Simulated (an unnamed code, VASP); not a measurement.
# Mg5CdO6 in VASP and in the unnamed code

INCAR

```
SYSTEM = Mg5CdO6
  ALGO = Normal
  EDIFF = 1E-6
  EDIFFG = -0.04
  ENCUT = 600
  GGA = PE
  IBRION = 2
  ISIF = 3
  ISMEAR = 0
  LASPH = .True.
  LCHARG = .False.
  LREAL = .False.
  LWAVE = .False.
  NELM = 100
  NSW = 90
  PREC = Accurate
  SIGMA = 0.1
```

KPOINTS

```
k-points
0
Gamma
  6 6 2
  0 0 0
```

File POSCAR:

```
Mg5CdO6
1.0
    3.3768264800      0.0000000000      0.0000000000
    0.0000000000      3.3768264800      0.0000000000
    0.0000000000      0.0000000000     14.3266614200
Mg Cd O
5 1 6
Direct
    0.0000000000      0.0000000000      0.8333333300
    0.0000000000      0.0000000000      0.1666666700
    0.5000000000      0.5000000000      0.3333333300
    0.0000000000      0.0000000000      0.5000000000
    0.5000000000      0.5000000000      0.6666666700
    0.5000000000      0.5000000000      0.0000000000
    0.0000000000      0.0000000000      0.0000000000
    0.5000000000      0.5000000000      0.1666666700
    0.0000000000      0.0000000000      0.3333333300
    0.5000000000      0.5000000000      0.5000000000
    0.0000000000      0.0000000000      0.6666666700
    0.5000000000      0.5000000000      0.8333333300
```

Input for the unnamed code:

```yaml
crystal:
  lattice:
    - [3.37682648, 0.0, 0.0]
    - [0.0, 3.37682648, 0.0]
    - [0.0, 0.0, 14.32666142]
  atoms:
    - { symbol: Mg, position: [0.0, 0.0, 0.83333333] }
    - { symbol: Mg, position: [0.0, 0.0, 0.16666667] }
    - { symbol: Mg, position: [0.5, 0.5, 0.33333333] }
    - { symbol: Mg, position: [0.0, 0.0, 0.5] }
    - { symbol: Mg, position: [0.5, 0.5, 0.66666667] }
    - { symbol: Cd, position: [0.5, 0.5, 0.0] }
    - { symbol: O, position: [0.0, 0.0, 0.0] }
    - { symbol: O, position: [0.5, 0.5, 0.16666667] }
    - { symbol: O, position: [0.0, 0.0, 0.33333333] }
    - { symbol: O, position: [0.5, 0.5, 0.5] }
    - { symbol: O, position: [0.0, 0.0, 0.66666667] }
    - { symbol: O, position: [0.5, 0.5, 0.83333333] }
basis:
  ecutwfc: 420
kpoints:
  mp_grid: { grid: [6, 6, 2] }
hamiltonian:
  xc: pbe
scf:
  occupations: { method: gaussian, width: 0.1 }
  lower_state_search: "off"
output:
  forces: true
  stress: true
  eigenvalues: true
relax:
  adjacent_minimum: "off"
  f_tol: 0.04
  max_steps: 70
  cell: { stress_tol: 0.4 }
```

Alike in both runs: task relaxation of cell and atoms; functional PBE; k mesh 6 × 6 × 2; occupations gaussian, width 0.1 eV; no spin polarisation.

|  | VASP | unnamed code |
| --- | --- | --- |
| version | VASP 6.6.1 | unnamed code |
| potentials or method | VASP PAW PBE potentials, release 64 (Mg, Cd, O), cutoff 600 eV | scalar-relativistic, plane waves, PAW |
| valence electrons in the cell | 58 | 106 |

|  | VASP | unnamed code | unnamed code less VASP |
| --- | --- | --- | --- |
| gap on the k mesh at the Fermi level, each at its own relaxed structure (eV) | 1.44 | 1.41 | -0.036 |
| relaxed volume (Å³/atom) | 10.46 | 10.48 | +0.021 |
| relaxed length of the cell vector where the two differ most in proportion (Å) | 13.068 | 13.121 | +0.0527 |

VASP's potentials hold 58 valence electrons a cell and the unnamed code's 106, so a difference there can come from the potentials and not from the codes.

Noted on VASP's run: the volume moved by over 15 %.

Time and hardware:

|  | VASP | unnamed code |
| --- | --- | --- |
| wall time | not given | 64 s |
| run on | 1 core | 1 thread |
| processor | AMD EPYC 9R45 (Zen 5) | Intel Xeon 6975P-C (Granite Rapids) |
| launch command | `mpirun -np 1 vasp_std > vasp.out` | `dft run input.yaml --threads 1 --pin off --max-ram 2560MiB --backend cpu --events-out ev --progress --plain --runs-dir out` |

Each time is that of a single run on a host shared with other jobs, which can slow it. The unnamed code's time covers its whole relaxation, of 9 steps. The unnamed code was a development build.
